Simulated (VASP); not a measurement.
**Te: single point with revPBE**

Te:

```
CELL_PARAMETERS angstrom
5.43350 0.00000 0.00000
-2.71675 4.70555 0.00000
0.00000 0.00000 3.19481
ATOMIC_POSITIONS crystal
Te 0.00000 0.00000 0.00000
Te 0.33333 0.66667 0.50000
Te 0.66667 0.33333 0.50000
```

This isn't the form of Te at room conditions, which is trigonal, of chains.

| Quantity | Value |
| --- | --- |
| Program | VASP 6.6.1 |
| Task | single point |
| Functional | revPBE |
| Potentials or basis | VASP PAW PBE potentials, release 64 (Te) |
| Cutoff | 500 eV |
| k mesh | 8 × 8 × 11 |
| Occupations | fermi-dirac, width 0.1 eV |
| Spin | no spin polarisation |
| Dipole correction | no |
| Further INCAR settings | ALGO = Normal; EDIFF = 1e-06; NBANDS = 16 |

The pressure is 4.6 GPa and the band gap on the k mesh is zero (bands 9 and 10 overlap by 5.44 eV).

Stress tensor (GPa, compression positive):
```
5.39 0.00 0.00
0.00 5.39 0.00
0.00 0.00 3.16
```

Levels at points of the mesh, in eV from the Fermi level:
| k point | band 5 | band 6 | band 7 | band 8 | band 9 | band 10 | band 11 | band 12 | band 13 | band 14 |
| --- | --- | --- | --- | --- | --- | --- | --- | --- | --- | --- |
| (0.00, 0.00, 0.00) | -4.98 | -4.53 | -4.53 | 0.35 | 2.97 | 2.97 | 3.43 | 3.64 | 5.06 | 9.34 |
| (0.50, 0.00, 0.00) | -2.78 | -2.40 | -0.40 | -0.08 | 0.35 | 1.65 | 1.82 | 3.06 | 5.42 | 6.66 |

Run time: 45 s on 1 thread of Intel(R) Xeon(R) Platinum 8488C (Sapphire Rapids), with other jobs on the host, peak memory 0.21 GiB.

Caveat: the cell stands under pressure; the PAW data sets were made with another functional, which shifts forces and pressure a little; spin-orbit coupling is left out, which moves the levels of the heavy elements.
